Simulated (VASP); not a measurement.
# CsRe3 (Fm-3m) in VASP: notebook

Runs on CsRe3. Level: PBE+D3(BJ). Tasks: single point, relaxation of cell and atoms.

Program: VASP 6.6.1. These are calculated values, not measurements. Logs are shortened: lines on timing, memory, paths and dates and some standing lists are left out, and cuts for length are marked.

## Step 1: The cell of the first run

Symmetry: Fm-3m, No. 225, cubic system. The conventional cell has a = 6.508 Å, b = 6.508 Å, c = 6.508 Å, α = 90.00°, β = 90.00°, γ = 90.00°. Cs (site symmetry m-3m) has 14 Re at 2.82 to 3.25 Å within 3.7 Å. Within 3.7 Å of Re (site symmetry m-3m) lie 8 Re at 2.82 Å and 6 Cs at 3.25 Å. Within 3.7 Å of Re (site symmetry -43m) lie 4 Cs at 2.82 Å and 10 Re at 2.82 to 3.25 Å.

## Step 2: Single point, PBE+D3(BJ)

The input, INCAR:

```
PREC     = Accurate       # precision mode
ENCUT    = 600            # plane-wave cutoff, eV
EDIFF    = 1E-6           # SCF threshold, eV
ISMEAR   = 0              # smearing method
SIGMA    = 0.1            # smearing width, eV
LREAL    = F              # projectors in reciprocal space
LASPH    = T              # aspherical terms in the spheres
NELM     = 120            # most SCF steps
ALGO     = Normal         # electronic algorithm
ISIF     = 2              # what is computed and relaxed
LWAVE    = F              # write WAVECAR
LCHARG   = F              # write CHGCAR
GGA      = PE             # functional
IVDW     = 12             # dispersion correction
NBANDS   = 23             # bands
GGA_COMPAT= F
```

The input, KPOINTS:

```
regular mesh
0
Gamma
  4 4 4
```

The input, POSCAR:

```
CsRe3
1.0
    0.0000000000      3.2539376637      3.2539376637
    3.2539376637      0.0000000000      3.2539376637
    3.2539376637      3.2539376637      0.0000000000
Cs Re
1 3
Direct
    0.0000000000      0.0000000000      0.0000000000
    0.5000000000      0.5000000000      0.5000000000
    0.2500000000      0.2500000000      0.2500000000
    0.7500000000      0.7500000000      0.7500000000
```

Potentials or basis: VASP PAW PBE potentials, release 64 (Cs_sv, Re).

Command:

```
cat potpaw_PBE.64/Cs_sv/POTCAR potpaw_PBE.64/Re/POTCAR > POTCAR
mpirun -np 1 vasp_std > vasp.out
```

OUTCAR:

```text
PREC = Accurate
   ENCUT = 600
   EDIFF = 1E-6
   ISMEAR = 0
   LREAL = F
   LASPH = T
   NELM = 120
   ISIF = 2
   GGA = PE
   IVDW = 12
 IVDW          = 12

 ion  position               nearest neighbor table
   1  0.000  0.000  0.000-   4 2.82   4 2.82   4 2.82   3 2.82   4 2.82   3 2.82   3 2.82   3 2.82
                             2 3.25   2 3.25   2 3.25   2 3.25   2 3.25   2 3.25
   2  0.500  0.500  0.500-   3 2.82   3 2.82   3 2.82   3 2.82   4 2.82   4 2.82   4 2.82   4 2.82
                             1 3.25   1 3.25   1 3.25   1 3.25   1 3.25   1 3.25
   3  0.250  0.250  0.250-   1 2.82   1 2.82   1 2.82   1 2.82   2 2.82   2 2.82   2 2.82   2 2.82
                             4 3.25   4 3.25   4 3.25   4 3.25   4 3.25   4 3.25
   4  0.750  0.750  0.750-   2 2.82   2 2.82   2 2.82   1 2.82   2 2.82   1 2.82   1 2.82   1 2.82
                             3 3.25   3 3.25   3 3.25   3 3.25   3 3.25   3 3.25

  LATTYP: Found a face centered cubic cell.
 ALAT       =     6.5078753274

  Lattice vectors:

 A1 = (   0.0000000000,   3.2539376637,   3.2539376637)
 A2 = (   3.2539376637,   0.0000000000,   3.2539376637)
 A3 = (   3.2539376637,   3.2539376637,   0.0000000000)

Analysis of symmetry for initial positions (statically):
=====================================================================
 Subroutine PRICEL returns:
 Original cell was already a primitive cell.

 Routine SETGRP: Setting up the symmetry group for a
 face centered cubic supercell.

 Subroutine GETGRP returns: Found 48 space group operations
 (whereof 48 operations were pure point group operations)
 out of a pool of 48 trial point group operations.

The static configuration has the point symmetry O_h .

Analysis of symmetry for dynamics (positions and initial velocities):
=====================================================================
 Subroutine PRICEL returns:
 Original cell was already a primitive cell.

 Routine SETGRP: Setting up the symmetry group for a
 face centered cubic supercell.

 Subroutine GETGRP returns: Found 48 space group operations
 (whereof 48 operations were pure point group operations)
 out of a pool of 48 trial point group operations.

The dynamic configuration has the point symmetry O_h .

 Subroutine INISYM returns: Found 48 space group operations
 (whereof 48 operations are pure point group operations),
 and found     1 'primitive' translations

----------------------------------------------------------------------------------------

                                     Primitive cell

  volume of cell :      68.9061

  direct lattice vectors                    reciprocal lattice vectors
     0.000000000  3.253937664  3.253937664    -0.153659981  0.153659981  0.153659981
     3.253937664  0.000000000  3.253937664     0.153659981 -0.153659981  0.153659981
     3.253937664  3.253937664  0.000000000     0.153659981  0.153659981 -0.153659981

  length of vectors
     4.601762775  4.601762775  4.601762775     0.266146894  0.266146894  0.266146894

  position of ions in fractional coordinates (direct lattice)
     0.000000000  0.000000000  0.000000000
     0.500000000  0.500000000  0.500000000
     0.250000000  0.250000000  0.250000000
     0.750000000  0.750000000  0.750000000

  ion indices of the primitive-cell ions
   primitive index   ion index
                 1           1
                 2           2
                 3           3
                 4           4

----------------------------------------------------------------------------------------

 KPOINTS: regular mesh

Automatic generation of k-mesh.
 Grid dimensions read from file:
 generate k-points for:    4    4    4

 Generating k-lattice:

  Cartesian coordinates                     Fractional coordinates (reciprocal lattice)
    -0.038414995  0.038414995  0.038414995     0.250000000  0.000000000  0.000000000
     0.038414995 -0.038414995  0.038414995     0.000000000  0.250000000  0.000000000
     0.038414995  0.038414995 -0.038414995     0.000000000  0.000000000  0.250000000

  Length of vectors
     0.066536724  0.066536724  0.066536724

  Shift w.r.t. Gamma in fractional coordinates (k-lattice)
     0.000000000  0.000000000  0.000000000

 Subroutine IBZKPT returns following result:
 ===========================================

 Found      8 irreducible k-points:

 Following reciprocal coordinates:
            Coordinates               Weight
  0.000000  0.000000  0.000000      1.000000
  0.250000  0.000000  0.000000      8.000000
  0.500000  0.000000  0.000000      4.000000
  0.250000  0.250000  0.000000      6.000000
  0.500000  0.250000  0.000000     24.000000
 -0.250000  0.250000  0.000000     12.000000
  0.500000  0.500000  0.000000      3.000000
 -0.250000  0.500000  0.250000      6.000000
   k-points           NKPTS =      8   k-points in BZ     NKDIM =      8   number of bands    NBANDS=     23
   number of dos      NEDOS =    301   number of ions     NIONS =      4
   total plane-waves  NPLWV =  64000
   dimension x,y,z NGX =    40 NGY =   40 NGZ =   40
   dimension x,y,z NGXF=    80 NGYF=   80 NGZF=   80
   ions per type =               1   3
   NGX,Y,Z   is equivalent  to a cutoff of  14.45, 14.45, 14.45 a.u.
   NGXF,Y,Z  is equivalent  to a cutoff of  28.90, 28.90, 28.90 a.u.
 SYSTEM =  unknown system
   PREC   = accura    normal or accurate (medium, high low for compatibility)
   ISTART =      0    job   : 0-new  1-cont  2-samecut
   ICHARG =      2    charge: 1-file 2-atom 10-const
   ISPIN  =      1    spin polarized calculation?
   LNONCOLLINEAR =      F non collinear calculations
   LSORBIT =      F    spin-orbit coupling
   LASPH  =      T    aspherical Exc in radial PAW
   ENCUT  =  600.0 eV  44.10 Ry    6.64 a.u.   9.19  9.19  9.19*2*pi/ulx,y,z
   NELM   =    120;   NELMIN=  2; NELMDL= -5     # of ELM steps
   EDIFF  = 0.1E-05   stopping-criterion for ELM
   LREAL  =      F    real-space projection
   EDIFFG = 0.1E-04   stopping-criterion for IOM
   NSW    =      0    number of steps for IOM
   IBRION =     -1    ionic relax: 0-MD 1-quasi-New 2-CG
   NFREE  =      0    steps in history (QN), initial steepest desc. (CG)
   ISIF   =      2    stress and relaxation
   ISYM   =      2    0-nonsym 1-usesym 2-fastsym
   POTIM  = 0.5000    time-step for ionic-motion
   TEBEG  =    0.0;   TEEND  =   0.0 temperature during run
   PSTRESS=    0.0 pullay stress
   NELECT =      30.0000    total number of electrons
   NUPDOWN=      -1.0000    fix difference up-down
   EMIN   =  10.00;   EMAX   =-10.00  energy-range for DOS
   EFERMI =   0.00;   METHOD = LEGACY
   ISMEAR =     0;   SIGMA  =   0.10  broadening in eV -4-tet -1-fermi 0-gaus
   EFERMI_NEDOS =   21; number of points for ismear=-14 and -15
   IALGO  =     38    algorithm
   IMIX   =      4    mixing-type and parameters
     AMIX     =   0.40;   BMIX     =  1.00
     AMIX_MAG =   1.60;   BMIX_MAG =  1.00
  volume/ion in A,a.u.               =      17.23       116.25
  Fermi-wavevector in a.u.,A,eV,Ry     =   1.240784  2.344741 20.946765  1.539544
  Thomas-Fermi vector in A             =   2.375209
   LORBIT       =      0    0 simple, 1 ext, 2 COOP (PROOUT), +10 PAW based schemes
   GGA     = PE    functional components
   LHFCALC =     F    Hartree Fock is set to
   AEXX    =    0.0000 exact exchange contribution
   IVDW    =    12    specifies the selected vdW correction
   LEPSILON=     F    determine dielectric tensor
   LRPA    =     F    only Hartree local field effects (RPA)
 non-spin polarized calculation
 Gauss-broadening in eV      SIGMA  =   0.10
  energy-cutoff  :      600.00
  volume of cell :       68.91
 maximum number of plane-waves:      2332
 NGX is ok and might be reduce to    40

 number of electron      30.0000001 magnetization

 Free energy of the ion-electron system (eV)
  ---------------------------------------------------
  ext. energy  EPLUGINS =         0.00000000
  ---------------------------------------------------
  free energy    TOTEN  =       -29.50405919 eV

  energy without entropy =      -29.49640590  energy(sigma->0) =      -29.50023254

 E-fermi :   7.5535     XC(G=0): -12.9617

 val. band max:        7.4408283173   @ k =   0.2500   0.2500   0.0000
 cond. band min:       7.6350138915   @ k =  -0.2500   0.2500   0.0000
 fundamental gap:      0.1941855742
 Fermi energy:         7.5534854750

 k-point     1 :       0.0000    0.0000    0.0000
  band No.  band energies     occupation
      1     -15.0561      2.00000
      2      -2.7825      2.00000
      3      -2.7825      2.00000
      4      -2.7825      2.00000
      5       1.0015      2.00000
      6       2.2845      2.00000
[... 15 lines left out ...]
     22      13.4188      0.00000
     23      13.4188      0.00000

 k-point     2 :       0.2500    0.0000    0.0000
  band No.  band energies     occupation
      1     -14.9654      2.00000
      2      -3.3869      2.00000
      3      -2.8003      2.00000
      4      -2.8003      2.00000
      5       2.6882      2.00000
      6       3.0467      2.00000
[... 15 lines left out ...]
     22      12.4945      0.00000
     23      12.4947      0.00000

 k-point     3 :       0.5000    0.0000    0.0000
  band No.  band energies     occupation
      1     -14.8758      2.00000
      2      -3.7333      2.00000
      3      -2.8053      2.00000
      4      -2.8053      2.00000
      5       3.4813      2.00000
      6       3.9376      2.00000
[... 15 lines left out ...]
     22      11.7875      0.00000
     23      11.7875      0.00000

 k-point     4 :       0.2500    0.2500    0.0000
  band No.  band energies     occupation
      1     -14.9420      2.00000
      2      -3.6142      2.00000
      3      -2.6406      2.00000
      4      -2.6406      2.00000
      5       2.6077      2.00000
      6       2.9313      2.00000
[... 15 lines left out ...]
     22      10.3816      0.00000
     23      11.9308      0.00000

 k-point     5 :       0.5000    0.2500    0.0000
  band No.  band energies     occupation
      1     -14.8611      2.00000
      2      -3.5646      2.00000
      3      -2.8975      2.00000
      4      -2.6566      2.00000
      5       2.5339      2.00000
      6       2.7585      2.00000
[... 15 lines left out ...]
     22      11.6602      0.00000
     23      12.0034      0.00000

 k-point     6 :      -0.2500    0.2500    0.0000
  band No.  band energies     occupation
      1     -14.8837      2.00000
      2      -3.4797      2.00000
      3      -2.9160      2.00000
      4      -2.8121      2.00000
      5       2.7065      2.00000
      6       3.4378      2.00000
[... 15 lines left out ...]
     22      10.3392      0.00000
     23      12.9788      0.00000

 k-point     7 :       0.5000    0.5000    0.0000
  band No.  band energies     occupation
      1     -14.8450      2.00000
      2      -3.7199      2.00000
      3      -2.5076      2.00000
      4      -2.5076      2.00000
      5       1.7016      2.00000
      6       1.9056      2.00000
[... 15 lines left out ...]
     22      11.5260      0.00000
     23      12.6339      0.00000

 k-point     8 :      -0.2500    0.5000    0.2500
  band No.  band energies     occupation
      1     -14.8397      2.00000
      2      -3.2043      2.00000
      3      -3.2043      2.00000
      4      -2.6775      2.00000
      5       2.1229      2.00000
      6       3.2611      2.00000
[... 15 lines left out ...]
     22      11.6647      0.00000
     23      11.6647      0.00000

------------------------ aborting loop because EDIFF is reached ----------------------------------------

 Edisp (eV)   -2.26895

 E8    (eV) :    -1.1973

  FORCE on cell =-STRESS in cart. coord.  units (eV):
  Direction    XX          YY          ZZ          XY          YZ          ZX
  --------------------------------------------------------------------------------------
  -------------------------------------------------------------------------------------
  Total       1.26939     1.26939     1.26939     0.00000     0.00000    -0.00000
  in kB      29.51539    29.51539    29.51539     0.00000     0.00000    -0.00000
  external pressure =       29.52 kB  Pullay stress =        0.00 kB

 VOLUME and BASIS-vectors are now :
 -----------------------------------------------------------------------------
  energy-cutoff  :      600.00
  volume of cell :       68.91
      direct lattice vectors                 reciprocal lattice vectors
     0.000000000  3.253937664  3.253937664    -0.153659981  0.153659981  0.153659981
     3.253937664  0.000000000  3.253937664     0.153659981 -0.153659981  0.153659981
     3.253937664  3.253937664  0.000000000     0.153659981  0.153659981 -0.153659981

 POSITION                                       TOTAL-FORCE (eV/Angst)
 -----------------------------------------------------------------------------------
      0.00000      0.00000      0.00000         0.000000     -0.000000     -0.000000
      3.25394      3.25394      3.25394         0.000000     -0.000000     -0.000000
      1.62697      1.62697      1.62697         0.000000      0.000000     -0.000000
      4.88091      4.88091      4.88091        -0.000000     -0.000000      0.000000
 -----------------------------------------------------------------------------------
    total drift:                               -0.000000      0.000000      0.000000

  FREE ENERGIE OF THE ION-ELECTRON SYSTEM (eV)
  ---------------------------------------------------
  free  energy   TOTEN  =       -31.7730091263 eV

  energy  without entropy=      -31.7653558395  energy(sigma->0) =      -31.76918248
```

Wall time 45 s (1 thread of Intel Xeon 8259CL, shared host); peak memory 0.25 GiB.

Results:

```
Free energy                : -31.7730 eV
Pressure                   : 3.0 GPa
Band gap on the k mesh     : zero (bands 15 and 16 overlap by 1.04 eV)
Dispersion energy per atom : -0.567 eV
```

Caveat: the k points lie up to 0.42 Å⁻¹ apart, too coarse for converged energies and pressures of a metal; spin-orbit coupling is left out, which moves the levels of the heavy elements.

## Step 3: Relaxation of cell and atoms, PBE+D3(BJ)

This run uses another cell than the first one, of 40.31 Å³/atom.

The input, INCAR:

```
ALGO = Normal
EDIFF = 1E-7
EDIFFG = -0.01
ENCUT = 600
GGA = PE
GGA_COMPAT = F
IBRION = 2
ISIF = 3
ISMEAR = 0
IVDW = 12
LASPH = T
LCHARG = F
LREAL = F
LWAVE = F
NELM = 120
NELMIN = 4
NSW = 80
PREC = Accurate
SIGMA = 0.1
```

The input, KPOINTS:

```
k-points
0
Gamma
  4 4 4
```

The input, POSCAR:

```
CsRe3
1.0
    0.0000000000      4.3200000000      4.3200000000
    4.3200000000      0.0000000000      4.3200000000
    4.3200000000      4.3200000000      0.0000000000
Cs Re
1 3
Direct
    0.0000000000      0.0000000000      0.0000000000
    0.5000000000      0.5000000000      0.5000000000
    0.2500000000      0.2500000000      0.2500000000
    0.7500000000      0.7500000000      0.7500000000
```

Potentials or basis: VASP PAW PBE potentials, release 64 (Cs_sv, Re).

Command:

```
cat potpaw_PBE.64/Cs_sv/POTCAR potpaw_PBE.64/Re/POTCAR > POTCAR
mpirun -np 1 vasp_std > vasp.out
```

Run time: 8.4 min. Hardware: 1 thread of Intel Xeon 8259CL, shared host; peak memory 0.41 GiB.

The run converged. Its results:

- Free energy: -31.7829 eV
- Relaxed volume: 17.53 Å³/atom
- Relaxed cell: a = 4.628 Å, b = 4.628 Å, c = 4.628 Å, α = 60.00°, β = 60.00°, γ = 60.00°
- Space group after relaxing (to 0.1 Å): Fm-3m (No. 225)
- Energy gained by relaxing: 3159.9 meV/atom
- Ionic steps: 5
- Pressure after relaxing: -0.1 GPa
- Band gap on the k mesh: zero (bands 15 and 16 overlap by 1.03 eV)
- Dispersion energy per atom: -0.557 eV

The path:
```csv
step,energy change (eV),largest force (eV/Å),pressure (GPa),volume (Å³)
1,0.0000,0.0000,-18.36,161.24
2,-12.3771,0.0000,-13.32,75.69
3,-12.6153,0.0000,5.06,68.27
4,-12.6395,0.0000,-0.12,70.11
5,-12.6395,0.0000,-0.05,70.11
```

Final structure:
```xyz
4
Lattice="0.0000 3.2728 3.2728 3.2728 0.0000 3.2728 3.2728 3.2728 0.0000" Properties=species:S:1:pos:R:3 pbc="T T T"
Cs    0.0000    0.0000    0.0000
Re    3.2728    3.2728    3.2728
Re    1.6364    1.6364    1.6364
Re    4.9093    4.9093    4.9093
```

Levels at points of the mesh, in eV from the Fermi level:
| k point | band 12 | band 13 | band 14 | band 15 | band 16 | band 17 | band 18 | band 19 |
| --- | --- | --- | --- | --- | --- | --- | --- | --- |
| (0.00, 0.00, 0.00) | -0.59 | -0.59 | -0.52 | -0.52 | -0.52 | 1.02 | 1.02 | 1.35 |
| (0.50, 0.00, 0.00) | -2.09 | -2.09 | -1.20 | -1.20 | -0.96 | 0.80 | 0.80 | 2.41 |
| (0.50, 0.50, 0.00) | -1.36 | -1.36 | -0.94 | -0.10 | 0.51 | 0.79 | 0.79 | 1.23 |

Caveat: the volume moved by over 15 % at a fixed basis, so the end points are rough; spin-orbit coupling is left out, which moves the levels of the heavy elements.

(Continued in part 2 of 2.)

The gap in the log of VASP goes by the Fermi energy; the results here count the filled bands.